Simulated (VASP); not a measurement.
## SnSeS: single point with PBE+D3(BJ)

The system is SnSeS, a slab with vacuum.

```xyz
3
Lattice="3.4232 0.0000 0.0000 -1.7116 2.9646 0.0000 0.0000 0.0000 32.0000" Properties=species:S:1:pos:R:3 pbc="T T T"
Sn    0.0000    0.0000   16.0000
S     0.0000    1.9764   17.4517
Se    1.7116    0.9882   14.5483
```

```json
{
 "Program": "VASP 6.6.1",
 "Task": "single point",
 "Functional": "PBE",
 "Dispersion": "D3(BJ)",
 "Potentials or basis": "VASP PAW PBE potentials, release 64 (Sn_d, S, Se)",
 "Cutoff": "400 eV",
 "k mesh": "6 × 6 × 1",
 "Occupations": "gaussian, width 0.1 eV",
 "Spin": "no spin polarisation"
}
```

```yaml
Largest_force: 4.406 eV/Å
Band_gap_on_the_k_mesh: 1.38 eV (least direct gap 1.87 eV)
Dispersion_energy_per_atom: -0.298 eV
```

Forces in eV/Å, atoms in the order of the input:
```
Sn   0.000  0.000  2.444
S    0.000  0.000  1.962
Se   0.000  0.000 -4.406
```

Levels at points of the mesh, in eV from the valence-band top:
```tsv
k point	band 9	band 10	band 11	band 12	band 13	band 14	band 15	band 16	band 17	band 18
(0.00, 0.00, 0.00)	-1.91	-0.68	-0.68	0.00	0.00	3.37	3.90	5.21	5.54	5.54
(0.50, 0.00, 0.00)	-5.99	-3.10	-3.05	-1.18	-0.50	1.38	4.43	5.36	5.69	6.89
```

Wall time 110 s on 1 thread of Intel(R) Xeon(R) Processor (Emerald Rapids), on a shared host, peak memory 0.35 GiB.

Caveat: spin-orbit coupling is left out, which moves the levels of the heavy elements.
